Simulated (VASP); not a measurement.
# MgO (zincblende), LDA single-point calculation: VASP's output and the unnamed code's

POSCAR

```
Mg O
 1.0000000000000000
     0.0000000000000000    2.2820056634339938    2.2820056634339938
     2.2820056634339938    0.0000000000000000    2.2820056634339938
     2.2820056634339938    2.2820056634339938    0.0000000000000000
 Mg  O
   1   1
Cartesian
 -0.0000000000000000  0.0000000000000000 -0.0000000000000000
  1.1410028317169967  1.1410028317169967  1.1410028317169967
```

VASP ran with the recommended LDA PAW datasets (8 valence electrons in the cell).

From OUTCAR

```
k-points           NKPTS =     47   k-points in BZ     NKDIM =     47   number of bands    NBANDS=     11

   NELECT =       8.0000    total number of electrons

   dimension x,y,z NGX =    24 NGY =   24 NGZ =   24
   dimension x,y,z NGXF=    48 NGYF=   48 NGZF=   48

  energy-cutoff  :      520.00
  volume of cell :       23.77
      direct lattice vectors                 reciprocal lattice vectors
     0.000000000  2.282005663  2.282005663    -0.219105504  0.219105504  0.219105504
     2.282005663  0.000000000  2.282005663     0.219105504 -0.219105504  0.219105504
     2.282005663  2.282005663  0.000000000     0.219105504  0.219105504 -0.219105504

 k-points in reciprocal lattice and weights: KPOINTS created by Atomic Simulation Env
   0.00000000  0.00000000  0.00000000       0.001
   0.10000000  0.00000000  0.00000000       0.008
   0.20000000  0.00000000  0.00000000       0.008
   0.30000000  0.00000000  0.00000000       0.008
   0.40000000  0.00000000  0.00000000       0.008
   0.50000000  0.00000000  0.00000000       0.004
   0.10000000  0.10000000  0.00000000       0.006
   0.20000000  0.10000000  0.00000000       0.024
   ...

 E-fermi :   0.5930

 k-point     1 :       0.0000    0.0000    0.0000
  band No.  band energies     occupation
      1     -15.1542      2.00000
      2       0.4494      2.00000
      3       0.4494      2.00000
      4       0.4494      2.00000
      5       3.9994      0.00000
      6      16.9598      0.00000
      7      16.9598      0.00000
      8      16.9598      0.00000
      9      20.5077      0.00000
     10      20.5078      0.00000
     11      20.6023      0.00000

 k-point     2 :       0.1000    0.0000    0.0000
  band No.  band energies     occupation
      1     -15.0913      2.00000
      2      -0.0365      2.00000
      3       0.4308      2.00000
      4       0.4308      2.00000
      5       4.5606      0.00000
      6      16.0813      0.00000
      7      16.9510      0.00000
      8      16.9510      0.00000
      9      19.1158      0.00000
     10      19.1158      0.00000
     11      20.0837      0.00000

 k-point     3 :       0.2000    0.0000    0.0000
  band No.  band energies     occupation
      1     -14.9225      2.00000
      2      -0.9682      2.00000
      3       0.3829      2.00000
      4       0.3829      2.00000
      5       5.7149      0.00000
      6      14.3315      0.00000
      7      16.4258      0.00000
      8      16.4258      0.00000
      9      18.9808      0.00000
     10      18.9808      0.00000
     11      19.5921      0.00000

 k-point     4 :       0.3000    0.0000    0.0000
  band No.  band energies     occupation
      1     -14.7036      2.00000
      2      -1.8404      2.00000
      3       0.3251      2.00000
      4       0.3251      2.00000
      5       6.9693      0.00000
      6      12.5554      0.00000
      7      15.5934      0.00000
      8      15.5934      0.00000
      9      19.4837      0.00000
     10      19.9325      0.00000
     11      19.9325      0.00000

 k-point     5 :       0.4000    0.0000    0.0000
  band No.  band energies     occupation
      1     -14.5169      2.00000
      2      -2.4410      2.00000
      3       0.2794      2.00000
      4       0.2794      2.00000
      5       8.1772      0.00000
      6      10.9975      0.00000
      7      15.0140      0.00000
      8      15.0140      0.00000
      9      19.6946      0.00000
     10      21.1838      0.00000
     11      21.1838      0.00000

 k-point     6 :       0.5000    0.0000    0.0000
  band No.  band energies     occupation
      1     -14.4432      2.00000
      2      -2.6551      2.00000
      3       0.2622      2.00000
      4       0.2622      2.00000
      5       9.0608      0.00000
      6       9.9885      0.00000
      7      14.8138      0.00000
      8      14.8138      0.00000
      9      19.8591      0.00000
     10      21.8741      0.00000
     11      21.8741      0.00000

 k-point     7 :       0.1000    0.1000    0.0000
  band No.  band energies     occupation
      1     -15.0706      2.00000
      2      -0.0740      2.00000
      3       0.3714      2.00000
      4       0.3714      2.00000
      5       4.7249      0.00000
      6      16.2584      0.00000
      7      16.7889      0.00000
      8      16.7889      0.00000
      9      17.3359      0.00000
     10      20.7902      0.00000
     11      21.4294      0.00000

 k-point     8 :       0.2000    0.1000    0.0000
  band No.  band energies     occupation
      1     -14.9376      2.00000
      2      -0.7605      2.00000
      3       0.2914      2.00000
      4       0.3261      2.00000
      5       5.6166      0.00000
      6      14.8011      0.00000
      7      15.8772      0.00000
      8      16.5416      0.00000
      9      17.4476      0.00000
     10      20.4245      0.00000
     11      21.0701      0.00000

 ...

  Total       -0.6982310     -0.6982310     -0.6982310     -0.0000000      0.0000000     -0.0000000
  in kB      -47.0684124    -47.0684124    -47.0684124     -0.0000000      0.0000000     -0.0000000
  external PRESSURE =     -47.0684124 kB  Pullay stress =       0.0000000 kB

 POSITION                                       TOTAL-FORCE (eV/Angst)
 -----------------------------------------------------------------------------------
      0.00000      0.00000      0.00000        -0.000000     -0.000000     -0.000000
      1.14100      1.14100      1.14100         0.000000      0.000000      0.000000
 -----------------------------------------------------------------------------------
    total drift:                                0.000000      0.000000      0.000000

  FREE ENERGIE OF THE ION-ELECTRON SYSTEM (eV)
  ---------------------------------------------------
  free  energy   TOTEN  =       -13.0520177543 eV

  energy  without entropy=      -13.0520177543  energy(sigma->0) =      -13.05201775
```

Datasets and cutoffs are each program's own. VASP's cell holds 8 valence electrons and the unnamed code's 16. LDA means the Perdew–Zunger form with relativistic exchange in VASP and the Perdew–Wang form in the unnamed code. The unnamed code's stress includes a Pulay correction; VASP's doesn't.

Q: What does the unnamed code give for the same cell and level of theory?

A: gap between bands v and c 3.55 eV; least direct gap 3.55 eV; pressure -3.7 GPa.

The unnamed code printed

```
SCF 1 converged in 6 iterations: F = -2459.705824 eV  dr2 = 1.78e-9
  greatest PAW one-centre occupation: 1.000 electrons in one spin orbital (limit 2), on the Mg atom at site 0 (counted from 0), in its partial waves of l = 1
NSCF: frozen V_eff on 6 k-points
SCF converged after 6 iterations
Free energy (F): -2459.705824 eV
Harris-Foulkes:  -2459.705824 eV  (|F-HF|=3.29e-10)
Internal energy: -2459.705824 eV  (E = F + TS)
E sigma→0 (E₀):  -2459.705824 eV
Fermi energy:    4.289372 eV
--- Per-component energies (eV) ---
  E_band       = -338.481253
  E_kinetic    = 252.989016
  E_local      = -1864.823918  (includes V_loc(G=0)·N_el)
  E_nonlocal   = 145.859152
  E_hartree    = 662.000266
  E_xc         = -102.721583
  E_vxc        = -132.560086  (∫ρ·V_xc dr)
  E_paw        = -417.800936  (= ΣΔE_a)
  E_vpaw       = -63.947575  (= ΣTr[D̂ρ^β])
  E_aug_tail   = 0.002529  (compensation charges beyond the density's cutoff)
  E_ewald      = -1135.457750
  E_core_change = 0.247401  (= ΣΔE_core)
  E_smearing   = -0.000000  (= −TS)
  E_closure    = 0.000000  (closes the sum)
  Σ components = -2459.705824   (vs F -2459.705824, Δ=0.00e0)
--- Forces (eV/Å), atoms counted from 1 ---
  atom   1  Mg     0.00000000    -0.00000000    -0.00000000
  atom   2  O     -0.00000000     0.00000000     0.00000000
  max |Σ_I F_I| component: 2.59e-16 eV/Å
--- Stress (GPa, compression-positive) ---
       -3.693939      -0.000000       0.000000
       -0.000000      -3.693939       0.000000
       -0.000000       0.000000      -3.693939
  P = ⅓ Tr σ = -3.6939 GPa (-36.939 kbar)
--- Band table (eV; the first three rows and the last of 47) ---
  k-point 0: bands = ["-66.4191", "-33.8401", "-33.8401", "-33.8401", "-11.3221", "4.2894", "4.2894", "4.2894", "7.8390", "20.8096", "20.8096", "20.8096"]
  k-point 1: bands = ["-66.4187", "-33.8444", "-33.8407", "-33.8407", "-11.2573", "3.8042", "4.2702", "4.2702", "8.3994", "19.9270", "20.7998", "20.7998"]
  k-point 2: bands = ["-66.4179", "-33.8554", "-33.8422", "-33.8422", "-11.0829", "2.8759", "4.2223", "4.2223", "9.5529", "18.1732", "20.2755", "20.2755"]
  k-point 46: bands = ["-66.4146", "-33.8764", "-33.8628", "-33.8555", "-10.3689", "2.2798", "2.8512", "3.2529", "11.6715", "15.6685", "17.9275", "18.2356"]
```

VASP's potentials hold 8 valence electrons a cell and the unnamed code's 16, so a difference between the two programs can come from the potentials and not from the codes.
